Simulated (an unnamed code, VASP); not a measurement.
**Two plane-wave programs on Ta3N**

```
CELL_PARAMETERS angstrom
3.02177 0.00000 0.00000
-1.51089 2.61693 0.00000
0.00000 0.00000 7.55759
ATOMIC_POSITIONS crystal
Ta 0.00000 0.00000 0.50000
Ta 0.33333 0.66667 0.22123
Ta 0.66667 0.33333 0.82640
N 0.00000 0.00000 0.00000
```

Alike in both runs: task single point; functional PBE; k mesh 18 × 18 × 6; occupations gaussian, width 0.15 eV; no spin polarisation.

|  | VASP | unnamed code |
| --- | --- | --- |
| version | VASP 6.6.1 | unnamed code |
| potentials or method | VASP PAW PBE potentials, release 64 (Ta_pv, N) | scalar-relativistic, plane waves, PAW |
| plane-wave cutoff (eV) | 520 | 420 |
| valence electrons in the cell | 38 | 44 |

|  | VASP | unnamed code | unnamed code less VASP |
| --- | --- | --- | --- |
| gap on the k mesh at the Fermi level (eV) | none | none | - |
| pressure (GPa) | 2.5 | 2.2 | -0.24 |
| traceless stress, the component that is largest in VASP (GPa) | -1.73 | -1.73 | +0.005 |
| rms of the force components (eV/Å) | 1.598 | 1.605 | +0.0071 |

Atom by atom the forces differ by 0.014 eV/Å (rms over components). A gap of «none» marks a metal or a gap that the smearing closes. VASP's potentials hold 38 valence electrons a cell and the unnamed code's 44, so a difference there can come from the potentials and not from the codes.

Spin-orbit coupling is off throughout.

How long it took:

|  | VASP | unnamed code |
| --- | --- | --- |
| wall time | not given | 6.2 s |
| run on | 1 core | 1 thread |
| processor | Intel Xeon 6975P-C (Granite Rapids) | AMD EPYC 9R45 (Zen 5) |
| launch command | `mpirun -np 1 vasp_std > vasp.out` | `dft run input.yaml --threads 1 --pin off --max-ram 2560MiB --backend cpu --events-out ev --progress --plain --runs-dir out` |

Each time is that of a single run on a host shared with other jobs, which can slow it. A run may also have computed things that aren't shown. The unnamed code was a development build.
